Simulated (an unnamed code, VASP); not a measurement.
Two plane-wave programs on BAs

The input INCAR:

```
SYSTEM = BAs
PREC     = Accurate       ! precision mode
ENCUT    = 500            ! plane-wave cutoff, eV
EDIFF    = 1E-6           ! SCF threshold, eV
ISMEAR   = -1             ! smearing method
SIGMA    = 0.02           ! smearing width, eV
LREAL    = .FALSE.        ! projectors in reciprocal space
LASPH    = .TRUE.         ! aspherical terms in the spheres
NELM     = 120            ! most SCF steps
ALGO     = Normal         ! electronic algorithm
ISIF     = 2              ! what is computed and relaxed
LWAVE    = .FALSE.        ! write WAVECAR
LCHARG   = .FALSE.        ! write CHGCAR
GGA      = PE             ! functional
NBANDS   = 11             ! bands
GGA_COMPAT= .FALSE.
```

KPOINTS

```
regular mesh
0
G
  6 6 6
  0 0 0
```

Contents of POSCAR:

```
BAs
1.0
    0.0000000000      2.3885000000      2.3885000000
    2.3885000000      0.0000000000      2.3885000000
    2.3885000000      2.3885000000      0.0000000000
B As
1 1
Direct
   -0.0041867281      0.0041867281      0.0041867281
    0.2500000000      0.2500000000      0.2500000000
```

Input for the unnamed code:

```yaml
crystal:
  lattice:
    - [0.0, 2.3885, 2.3885]
    - [2.3885, 0.0, 2.3885]
    - [2.3885, 2.3885, 0.0]
  atoms:
    - { symbol: B, position: [-0.004186728072011723, 0.004186728072011723, 0.004186728072011723] }
    - { symbol: As, position: [0.25, 0.25, 0.25] }
kpoints:
  mp_grid:
    grid: [6, 6, 6]
hamiltonian:
  xc: pbe
scf:
  occupations:
    method: fermi_dirac
    width: 0.02
output:
  forces: true
```

Alike in both runs: task single point; functional PBE; k mesh 6 × 6 × 6; occupations fermi-dirac, width 0.02 eV; no spin polarisation.

```csv
,VASP,unnamed code
version,VASP 6.6.1,unnamed code
potentials or method,"VASP PAW PBE potentials, release 64 (B, As)","plane waves, PAW"
plane-wave cutoff (eV),500,420
valence electrons in the cell,8,18
```

```csv
,VASP,unnamed code,unnamed code less VASP
rms of the force components (eV/Å),0.195,0.193,-0.0026
```

Atom by atom the forces differ by 0.003 eV/Å (rms over components). VASP's potentials hold 8 valence electrons a cell and the unnamed code's 18, so a difference there can come from the potentials and not from the codes.
